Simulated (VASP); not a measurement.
# V (Im-3m) in VASP: single point with r2SCAN

Aim: the single point of V with r2SCAN.

Program: VASP 6.6.1. These are calculated values, not measurements. Logs are shortened: lines on timing, memory, paths and dates and some standing lists are left out, and cuts for length are marked.

### Step 1. The cell of the first run

The structure is cubic, space group Im-3m (No. 229). The conventional cell has a = 3.016 Å, b = 3.016 Å, c = 3.016 Å, α = 90.00°, β = 90.00°, γ = 90.00°. Within 3.4 Å of V (site symmetry m-3m) lie 14 V at 2.61 to 3.02 Å.

### Step 2. Single point, r2SCAN, collinear spin, ferromagnetic start

File POSCAR:

```
V
1.0
   -1.5079800000      1.5079800000      1.5079800000
    1.5079800000     -1.5079800000      1.5079800000
    1.5079800000      1.5079800000     -1.5079800000
V
1
Direct
    0.0000000000      0.0000000000      0.0000000000
```

File INCAR.step1:

```
PREC     = Accurate       # precision mode
ENCUT    = 550            # plane-wave cutoff, eV
ISMEAR   = -1             # smearing method
SIGMA    = 0.1            # smearing width, eV
LREAL    = False          # projectors in reciprocal space
LASPH    = True           # aspherical terms in the spheres
NELM     = 200            # most SCF steps
ISPIN    = 2              # spin polarisation
MAGMOM   = 1.4            # initial moments
NUPDOWN  = 1.4            # fixed moment
LMAXMIX  = 4              # l up to which the mixer works
NBANDS   = 16             # bands
GGA      = PE             # functional
ALGO     = Normal         # electronic algorithm
EDIFF    = 1E-5           # SCF threshold, eV
LWAVE    = True           # write WAVECAR
LCHARG   = False          # write CHGCAR
GGA_COMPAT= False
```

File INCAR.step2:

```
PREC     = Accurate       # precision mode
ENCUT    = 550            # plane-wave cutoff, eV
EDIFF    = 1E-6           # SCF threshold, eV
ISMEAR   = -1             # smearing method
SIGMA    = 0.1            # smearing width, eV
LREAL    = False          # projectors in reciprocal space
LASPH    = True           # aspherical terms in the spheres
NELM     = 200            # most SCF steps
ALGO     = Normal         # electronic algorithm
ISIF     = 2              # what is computed and relaxed
LWAVE    = False          # write WAVECAR
LCHARG   = True           # write CHGCAR
ISPIN    = 2              # spin polarisation
MAGMOM   = 1.4            # initial moments
LORBIT   = 11             # projections on sites
NUPDOWN  = 1.4            # fixed moment
LMAXMIX  = 4              # l up to which the mixer works
METAGGA  = R2SCAN         # meta-GGA
LMIXTAU  = True         
LELF     = True           # ELF
LVHAR    = True         
NBANDS   = 16             # bands
ISTART   = 1            
GGA_COMPAT= False
```

File KPOINTS:

```
Automatic mesh
0
Gamma
  12 12 12
```

Potentials or basis: VASP PAW PBE potentials, release 64 (V_sv).

On the command line:

```bash
$ cat potpaw_PBE.64/V_sv/POTCAR > POTCAR
$ cp INCAR.step1 INCAR
$ mpirun -np 1 vasp_std > vasp.out
$ cp INCAR.step2 INCAR
$ mpirun -np 1 vasp_std > vasp.out
```

OUTCAR:

```text
PREC = Accurate
   ENCUT = 550
   EDIFF = 1E-6
   ISMEAR = -1
   LREAL = False
   LASPH = True
   NELM = 200
   ISIF = 2
   ISPIN = 2
   LORBIT = 11
   NUPDOWN = 1.4
   METAGGA = R2SCAN
   ISTART = 1

 ion  position               nearest neighbor table
   1  0.000  0.000  0.000-

  LATTYP: Found a body centered cubic cell.
 ALAT       =     3.0159600000

  Lattice vectors:

 A1 = (  -1.5079800000,   1.5079800000,   1.5079800000)
 A2 = (   1.5079800000,  -1.5079800000,   1.5079800000)
 A3 = (   1.5079800000,   1.5079800000,  -1.5079800000)

Analysis of symmetry for initial positions (statically):
=====================================================================
 Subroutine PRICEL returns:
 Original cell was already a primitive cell.

 Routine SETGRP: Setting up the symmetry group for a
 body centered cubic supercell.

 Subroutine GETGRP returns: Found 48 space group operations
 (whereof 48 operations were pure point group operations)
 out of a pool of 48 trial point group operations.

The static configuration has the point symmetry O_h .

Analysis of symmetry for dynamics (positions and initial velocities):
=====================================================================
 Subroutine PRICEL returns:
 Original cell was already a primitive cell.

 Routine SETGRP: Setting up the symmetry group for a
 body centered cubic supercell.

 Subroutine GETGRP returns: Found 48 space group operations
 (whereof 48 operations were pure point group operations)
 out of a pool of 48 trial point group operations.

The dynamic configuration has the point symmetry O_h .

Analysis of structural, dynamic, and magnetic symmetry:
=====================================================================
 Subroutine PRICEL returns:
 Original cell was already a primitive cell.

 Routine SETGRP: Setting up the symmetry group for a
 body centered cubic supercell.

 Subroutine GETGRP returns: Found 48 space group operations
 (whereof 48 operations were pure point group operations)
 out of a pool of 48 trial point group operations.

The overall configuration has the point symmetry O_h .

 Subroutine INISYM returns: Found 48 space group operations
 (whereof 48 operations are pure point group operations),
 and found     1 'primitive' translations

----------------------------------------------------------------------------------------

                                     Primitive cell

  volume of cell :      13.7166

  direct lattice vectors                    reciprocal lattice vectors
    -1.507980000  1.507980000  1.507980000     0.000000000  0.331569384  0.331569384
     1.507980000 -1.507980000  1.507980000     0.331569384  0.000000000  0.331569384
     1.507980000  1.507980000 -1.507980000     0.331569384  0.331569384  0.000000000

  length of vectors
     2.611897977  2.611897977  2.611897977     0.468909920  0.468909920  0.468909920

  position of ions in fractional coordinates (direct lattice)
     0.000000000  0.000000000  0.000000000

  ion indices of the primitive-cell ions
   primitive index   ion index
                 1           1

----------------------------------------------------------------------------------------

 KPOINTS: Automatic mesh

Automatic generation of k-mesh.
 Grid dimensions read from file:
 generate k-points for:   12   12   12

 Generating k-lattice:

  Cartesian coordinates                     Fractional coordinates (reciprocal lattice)
     0.000000000  0.027630782  0.027630782     0.083333333  0.000000000  0.000000000
     0.027630782  0.000000000  0.027630782     0.000000000  0.083333333  0.000000000
     0.027630782  0.027630782  0.000000000     0.000000000  0.000000000  0.083333333

  Length of vectors
     0.039075827  0.039075827  0.039075827

  Shift w.r.t. Gamma in fractional coordinates (k-lattice)
     0.000000000  0.000000000  0.000000000

 Subroutine IBZKPT returns following result:
 ===========================================

 Found     72 irreducible k-points:

 Following reciprocal coordinates:
            Coordinates               Weight
  0.000000  0.000000  0.000000      1.000000
  0.083333  0.000000  0.000000     12.000000
  0.166667  0.000000  0.000000     12.000000
  0.250000  0.000000  0.000000     12.000000
  0.333333  0.000000  0.000000     12.000000
  0.416667  0.000000  0.000000     12.000000
[... 16 lines left out ...]
  0.333333  0.083333  0.083333     24.000000
  0.416667  0.083333  0.083333     12.000000
 [... further k-points ...]
   k-points           NKPTS =     72   k-points in BZ     NKDIM =     72   number of bands    NBANDS=     16
   number of dos      NEDOS =    301   number of ions     NIONS =      1
   total plane-waves  NPLWV =   8000
   dimension x,y,z NGX =    20 NGY =   20 NGZ =   20
   dimension x,y,z NGXF=    40 NGYF=   40 NGZF=   40
   ions per type =               1
   NGX,Y,Z   is equivalent  to a cutoff of  12.73, 12.73, 12.73 a.u.
   NGXF,Y,Z  is equivalent  to a cutoff of  25.46, 25.46, 25.46 a.u.
 SYSTEM =  unknown system
   PREC   = accura    normal or accurate (medium, high low for compatibility)
   ISTART =      1    job   : 0-new  1-cont  2-samecut
   ICHARG =      0    charge: 1-file 2-atom 10-const
   ISPIN  =      2    spin polarized calculation?
   LNONCOLLINEAR =      F non collinear calculations
   LSORBIT =      F    spin-orbit coupling
   LASPH  =      T    aspherical Exc in radial PAW
   ENCUT  =  550.0 eV  40.42 Ry    6.36 a.u.   4.99  4.99  4.99*2*pi/ulx,y,z
   NELM   =    200;   NELMIN=  2; NELMDL=  0     # of ELM steps
   EDIFF  = 0.1E-05   stopping-criterion for ELM
   LREAL  =      F    real-space projection
   EDIFFG = 0.1E-04   stopping-criterion for IOM
   NSW    =      0    number of steps for IOM
   IBRION =     -1    ionic relax: 0-MD 1-quasi-New 2-CG
   NFREE  =      0    steps in history (QN), initial steepest desc. (CG)
   ISIF   =      2    stress and relaxation
   ISYM   =      2    0-nonsym 1-usesym 2-fastsym
   POTIM  = 0.5000    time-step for ionic-motion
   TEBEG  =    0.0;   TEEND  =   0.0 temperature during run
   PSTRESS=    0.0 pullay stress
   NELECT =      13.0000    total number of electrons
   NUPDOWN=       1.4000    fix difference up-down
   EMIN   =  10.00;   EMAX   =-10.00  energy-range for DOS
   EFERMI =   0.00;   METHOD = LEGACY
   ISMEAR =    -1;   SIGMA  =   0.10  broadening in eV -4-tet -1-fermi 0-gaus
   EFERMI_NEDOS =   21; number of points for ismear=-14 and -15
   IALGO  =     38    algorithm
   IMIX   =      4    mixing-type and parameters
     AMIX     =   0.40;   BMIX     =  1.00
     AMIX_MAG =   1.60;   BMIX_MAG =  1.00
  volume/ion in A,a.u.               =      13.72        92.56
  Fermi-wavevector in a.u.,A,eV,Ry     =   1.608078  3.038826 35.183496  2.585914
  Thomas-Fermi vector in A             =   2.704005
   LORBIT       =     11    0 simple, 1 ext, 2 COOP (PROOUT), +10 PAW based schemes
   METAGGA = R2SCAN    functional components
   LHFCALC =     F    Hartree Fock is set to
   AEXX    =    0.0000 exact exchange contribution
   IVDW    =     0    specifies the selected vdW correction
   LEPSILON=     F    determine dielectric tensor
   LRPA    =     F    only Hartree local field effects (RPA)
 spin polarized calculation
  energy-cutoff  :      550.00
  volume of cell :       13.72
 maximum number of plane-waves:       420
   NGX =  9   NGY =  9   NGZ =  9

 number of electron      12.9999993 magnetization       1.3999998

 Free energy of the ion-electron system (eV)
  ---------------------------------------------------
  ext. energy  EPLUGINS =         0.00000000
  ---------------------------------------------------
  free energy    TOTEN  =       -13.89573163 eV

  energy without entropy =      -13.84601878  energy(sigma->0) =      -13.87087521

 E-fermi :   9.5993     XC(G=0): -13.9041

 val. band max:       10.5680917837   @ k =  -0.2500   0.2500   0.1667
 cond. band min:       9.6049993797   @ k =   0.3333   0.2500   0.0000
 fundamental gap:     -0.9630924040
 Fermi energy:        10.5982534273

 spin component 1

 k-point     1 :       0.0000    0.0000    0.0000
  band No.  band energies     occupation
      1     -57.3658      1.00000
      2     -29.5570      1.00000
      3     -29.5570      1.00000
      4     -29.5570      1.00000
      5       1.9916      1.00000
      6       9.0938      1.00000
[... 8 lines left out ...]
     15      37.6970      0.00000
     16      41.3261      0.00000

 k-point     2 :       0.0833    0.0000    0.0000
  band No.  band energies     occupation
      1     -57.3529      1.00000
      2     -29.6199      1.00000
      3     -29.5764      1.00000
      4     -29.5572      1.00000
      5       2.2796      1.00000
      6       8.9751      1.00000
[... 8 lines left out ...]
     15      38.1285      0.00000
     16      39.1482      0.00000
[... 387 lines left out ...]
      5       6.0535      1.00000
      6       7.5311      1.00000
[... 8 lines left out ...]
     15      38.9721      0.00000
     16      40.2152      0.00000

 k-point    24 :       0.4167    0.0833    0.0833
  band No.  band energies     occupation
      1     -57.1660      1.00000
      2     -30.3955      1.00000
      3     -29.8814      1.00000
      4     -29.6190      1.00000
      5       6.0771      1.00000
      6       7.4505      1.00000
[... 8 lines left out ...]
     15      39.2388      0.00000
     16      39.5737      0.00000

 [... further k-points ...]

 spin component 2

 k-point     1 :       0.0000    0.0000    0.0000
  band No.  band energies     occupation
      1     -55.9710      1.00000
      2     -28.1637      1.00000
      3     -28.1637      1.00000
      4     -28.1637      1.00000
      5       2.9217      1.00000
      6      11.1240      0.00000
[... 8 lines left out ...]
     15      38.0233      0.00000
     16      43.1413      0.00000

 k-point     2 :       0.0833    0.0000    0.0000
  band No.  band energies     occupation
      1     -55.9583      1.00000
      2     -28.2257      1.00000
      3     -28.1819      1.00000
      4     -28.1645      1.00000
      5       3.2100      1.00000
      6      10.9955      0.00000
[... 8 lines left out ...]
     15      38.6501      0.00000
     16      40.7355      0.00000
[... 387 lines left out ...]
      5       7.2973      1.00000
      6       9.3987      0.88148
[... 8 lines left out ...]
     15      40.2382      0.00000
     16      41.3613      0.00000

 k-point    24 :       0.4167    0.0833    0.0833
  band No.  band energies     occupation
      1     -55.7747      1.00000
      2     -28.9888      1.00000
      3     -28.4744      1.00000
      4     -28.2316      1.00000
      5       7.3545      1.00000
      6       9.3217      0.94137
[... 8 lines left out ...]
     15      40.4629      0.00000
     16      40.7397      0.00000

 [... further k-points ...]

------------------------ aborting loop because EDIFF is reached ----------------------------------------

  FORCE on cell =-STRESS in cart. coord.  units (eV):
  Direction    XX          YY          ZZ          XY          YZ          ZX
  --------------------------------------------------------------------------------------
  -------------------------------------------------------------------------------------
  Total        0.6183518      0.6183518      0.6183518     -0.0000000      0.0000000      0.0000000
  in kB       72.2269869     72.2269869     72.2269869     -0.0000000      0.0000000      0.0000000
  external PRESSURE =      72.2269869 kB  Pullay stress =       0.0000000 kB

 VOLUME and BASIS-vectors are now :
 -----------------------------------------------------------------------------
  energy-cutoff  :      550.00
  volume of cell :       13.72
      direct lattice vectors                 reciprocal lattice vectors
    -1.507980000  1.507980000  1.507980000     0.000000000  0.331569384  0.331569384
     1.507980000 -1.507980000  1.507980000     0.331569384  0.000000000  0.331569384
     1.507980000  1.507980000 -1.507980000     0.331569384  0.331569384  0.000000000

 POSITION                                       TOTAL-FORCE (eV/Angst)
 -----------------------------------------------------------------------------------
      0.00000      0.00000      0.00000         0.000000     -0.000000     -0.000000
 -----------------------------------------------------------------------------------
    total drift:                                0.000000     -0.000000      0.000000

  FREE ENERGIE OF THE ION-ELECTRON SYSTEM (eV)
  ---------------------------------------------------
  free  energy   TOTEN  =       -13.8957316294 eV

  energy  without entropy=      -13.8460187850  energy(sigma->0) =      -13.87087521

 total charge

# of ion       s       p       d       tot
------------------------------------------
    1        2.333   6.240   3.023  11.596

 magnetization (x)

# of ion       s       p       d       tot
------------------------------------------
    1        0.015   0.076   1.107   1.198
```

Wall time 96 s (1 thread of Intel Xeon (Emerald Rapids), shared host); peak memory 0.15 GiB.

Results:

```
Free energy                                           : -13.8957 eV
Pressure                                              : 7.2 GPa
Net moment                                            : 1.40 μB per cell
Site moments                                          : V +1.20 μB
Valence electrons inside the program's atomic spheres : V 11.60
```

Caveat: the cell stands under pressure; the PAW data sets were made with another functional, which shifts forces and pressure a little; the total moment is fixed, so each spin has its own Fermi level and the state may be an excited one.
